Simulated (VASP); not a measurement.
Wanted: the native input for a VASP 6.6.1 run.

* Task: relaxation of cell and atoms
* Functional: LDA
* Potentials or basis: VASP PAW LDA potentials, release 64 (I)
* Cutoff: 500 eV
* k mesh: 13 × 13 × 12
* Occupations: fermi-dirac, width 0.1 eV
* Spin: no spin polarisation
* Target pressure: -0.79 GPa
* Dipole correction: no
* Further INCAR settings: ALGO = Normal; EDIFF = 1e-07; IBRION = 2; EDIFFG = -0.005; NSW = 32; ISIF = 3

The structure of I lies in POSCAR:

```
I
1.0
    4.1516187450      0.0000000000      0.0000000000
   -2.0758093725      3.5954073000      0.0000000000
    0.0000000000      0.0000000000      2.8869987542
I
1
Direct
    0.0000000000      0.0000000000      0.0000000000
```

One way to write it, as run:

INCAR

```
ALGO = Normal
EDIFF = 1E-7
EDIFFG = -0.005
ENCUT = 500
GGA_COMPAT = False
IBRION = 2
ISIF = 3
ISMEAR = -1
LASPH = True
LCHARG = False
LREAL = False
LWAVE = False
NELM = 120
NELMIN = 4
NSW = 32
PREC = Accurate
PSTRESS = -7.9
SIGMA = 0.1
```

KPOINTS

```
k-points
0
Gamma
  13 13 12
```

Potentials or basis: VASP PAW LDA potentials, release 64 (I).

Run with:

```bash
$ cat potpaw_LDA.64/I/POTCAR > POTCAR
$ mpirun -np 1 vasp_std > vasp.out
```

Results of the run:

```json
{
 "Relaxed volume": "43.07 Å³/atom",
 "Relaxed cell": "a = 4.152 Å, b = 4.152 Å, c = 2.885 Å, α = 90.00°, β = 90.00°, γ = 120.00°",
 "Space group after relaxing (to 0.1 Å)": "P6/mmm (No. 191)",
 "Energy change on relaxing (the run minimises the enthalpy)": "-0.1 meV/atom",
 "Ionic steps": "3",
 "Pressure after relaxing": "-0.8 GPa",
 "Band gap on the k mesh": "zero (an odd number of electrons rules out a gap without spin polarisation)"
}
```

Caveat: the cell is relaxed towards a set pressure, so the run minimises the enthalpy, not the energy; spin-orbit coupling is left out, which moves the levels of the heavy elements; an odd number of electrons without spin polarisation forces a metal; a magnetic or distorted state may lie lower.

Wall time 50 s on 1 thread of Intel Xeon 8481C, on a shared host, peak memory 0.17 GiB.
